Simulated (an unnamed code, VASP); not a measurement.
**Cs: VASP beside the unnamed code**

```
Cs
1.0
     5.52764    0.00000    0.00000
    -2.76382    4.78707    0.00000
     0.00000    0.00000   18.07240
Cs
4
Direct
  0.00000 0.00000 0.00000
  0.33333 0.66667 0.25000
  0.00000 0.00000 0.50000
  0.66667 0.33333 0.75000
```

Change from the starting cell: equal strain along all axes, cell held, atoms relaxed: +3.0 %.

Alike in both runs: task single point; functional PBEsol; k mesh 12 × 12 × 4; occupations gaussian, width 0.1 eV; no spin polarisation.

|  | VASP | unnamed code |
| --- | --- | --- |
| version | VASP 6.6.1 | unnamed code |
| potentials or method | VASP PAW PBE potentials, release 64 (Cs_sv) | scalar-relativistic, plane waves, PAW |
| plane-wave cutoff (eV) | 520 | 420 |
| valence electrons in the cell | 36 | 36 |

|  | VASP | unnamed code | unnamed code less VASP |
| --- | --- | --- | --- |
| gap on the k mesh at the Fermi level (eV) | none | none | - |
| pressure (GPa) | -0.2 | -0.2 | +0.01 |

VASP's potentials were made for PBE, not for PBEsol. A gap of «none» marks a metal or a gap that the smearing closes.

Neither program's run includes spin-orbit coupling.

Cost of the runs:

|  | VASP | unnamed code |
| --- | --- | --- |
| wall time | not given | 37 s |
| run on | 1 core | 1 thread |
| processor | virtual AMD Turin | Arm Neoverse V1 |
| launch command | `mpirun -np 1 vasp_std > vasp.out` | `dft run input.yaml --threads 1 --pin off --max-ram 2560MiB --backend cpu --events-out ev --progress --plain --runs-dir out` |

Each time is that of a single run on a shared host, so it is rough. A time includes anything else that the run computed. The unnamed code was a development build.
